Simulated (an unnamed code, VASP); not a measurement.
## PtSe2: VASP beside the unnamed code

The input INCAR:

```
  ALGO = Normal
  DIPOL = 0.5 0.5 0.299
  EDIFF = 1E-7
  ENCUT = 520
  GGA = PE
  IDIPOL = 3
  ISIF = 2
  ISMEAR = 0
  LASPH = True
  LCHARG = False
  LDIPOL = True
  LREAL = False
  LWAVE = False
  NBANDS = 18
  NELM = 60
  PREC = Accurate
  SIGMA = 0.01
```

File KPOINTS:

```
k-points
0
Gamma
  12 12 1
```

The input POSCAR:

```
PtSe2
1.0
    3.7027862523      0.0000000000      0.0000000000
   -1.8513931261      3.2067069593      0.0000000000
    0.0000000000      0.0000000000     30.0620632936
Pt Se
1 2
Direct
    0.0000000000      0.0000000000      0.2993806484
    0.3333333333      0.6666666667      0.3432360092
    0.6666666667      0.3333333333      0.2555252876
```

Input for the unnamed code:

```yaml
crystal:
  lattice:
    - [3.7027862523, 0.0, 0.0]
    - [-1.8513931261, 3.2067069593, 0.0]
    - [0.0, 0.0, 30.0620632936]
  atoms:
    - { symbol: Pt, position: [0.0, 0.0, 0.2993806484] }
    - { symbol: Se, position: [0.3333333333, 0.6666666667, 0.3432360092] }
    - { symbol: Se, position: [0.6666666667, 0.3333333333, 0.2555252876] }
  periodic: [true, true, false]
kpoints:
  mp_grid: { grid: [12, 12, 1] }
hamiltonian:
  xc: pbe
scf:
  occupations: { method: fixed }
output:
  optics: { e_range: [0, 13], de: 0.05, sigma: 0.1, bands: auto }
```

Alike in both runs: task single point; functional PBE; k mesh 12 × 12 × 1; no spin polarisation.

```csv
,VASP,unnamed code
version,VASP 6.6.1,unnamed code
potentials or method,"VASP PAW PBE potentials, release 64 (Pt, Se)","plane waves, PAW"
plane-wave cutoff (eV),520,420
occupations,"gaussian, width 0.01 eV",fixed
valence electrons in the cell,22,50
```

The unnamed code gave:

```
gap on the k mesh at the Fermi level (eV) : 1.39
```

Estimate VASP's values.

gap on the k mesh at the Fermi level (eV): 1.38.

VASP's potentials hold 22 valence electrons a cell and the unnamed code's 50, so a difference there can come from the potentials and not from the codes.

Neither program's run includes spin-orbit coupling.

How long it took:

- unnamed code: 105 s of wall time on 4 threads of an Arm Neoverse V1, started by `dft run input.yaml --threads 4 --pin off --max-ram 5529MiB --backend cpu --events-out ev --progress --plain --runs-dir out`.

Each time is that of a single run on a host shared with other jobs, which can slow it. A time includes anything else that the run computed. The unnamed code was a development build.
